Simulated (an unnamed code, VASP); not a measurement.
**Two plane-wave programs on HfO2**

```
Hf O
1.0
     3.60430    0.00000    0.00000
     0.00000    3.60430    0.00000
     0.31584    0.00000    5.26397
Hf O
2 4
Direct
  0.52516 0.50000 0.50149
  0.97484 0.00000 0.99851
  0.00291 0.50000 0.69279
  0.49709 0.00000 0.80721
  0.50557 0.00000 0.31007
  0.99443 0.50000 0.18993
```

Change from the starting cell: shear of c along a, cell held, atoms relaxed: +6.0 %.

Alike in both runs: functional PBE; k mesh 6 × 6 × 4; occupations gaussian, width 0.02 eV; no spin polarisation.

The unnamed code relaxed the structure, and its values are those at the end. VASP's run is a single point on that final structure, the one shown.

|  | VASP | unnamed code |
| --- | --- | --- |
| version | VASP 6.6.1 | unnamed code |
| potentials or method | VASP PAW PBE potentials, release 64 (Hf_pv, O) | scalar-relativistic, plane waves, PAW |
| plane-wave cutoff (eV) | 520 | 420 |
| valence electrons in the cell | 44 | 76 |

|  | VASP | unnamed code | unnamed code less VASP |
| --- | --- | --- | --- |
| gap on the k mesh at the Fermi level (eV) | 4.74 | 4.77 | +0.032 |
| least direct gap on the mesh (eV) | 4.79 | 4.82 | +0.025 |
| pressure (GPa) | -1.7 | 1.4 | +3.14 |
| rms of the force components (eV/Å) | 0.028 | 0.002 | -0.0258 |

VASP's potentials hold 44 valence electrons a cell and the unnamed code's 76, so a difference there can come from the potentials and not from the codes. The unnamed code's warnings: stress scf threshold loose.

Spin-orbit coupling is off throughout.

Time and hardware:

|  | unnamed code | VASP |
| --- | --- | --- |
| wall time | 51 s | not given |
| run on | 1 thread | 1 core |
| processor | Arm Neoverse V2 | Intel Xeon 8259CL |
| launch command | `dft run input.yaml --threads 1 --pin off --max-ram 2560MiB --backend cpu --events-out ev --progress --plain --runs-dir out` | `mpirun -np 1 vasp_std > vasp.out` |

Each run was timed once on a shared host, so it is rough. The unnamed code's time covers its whole relaxation, of 5 steps. The unnamed code was a development build. These times show the scale of the cost.
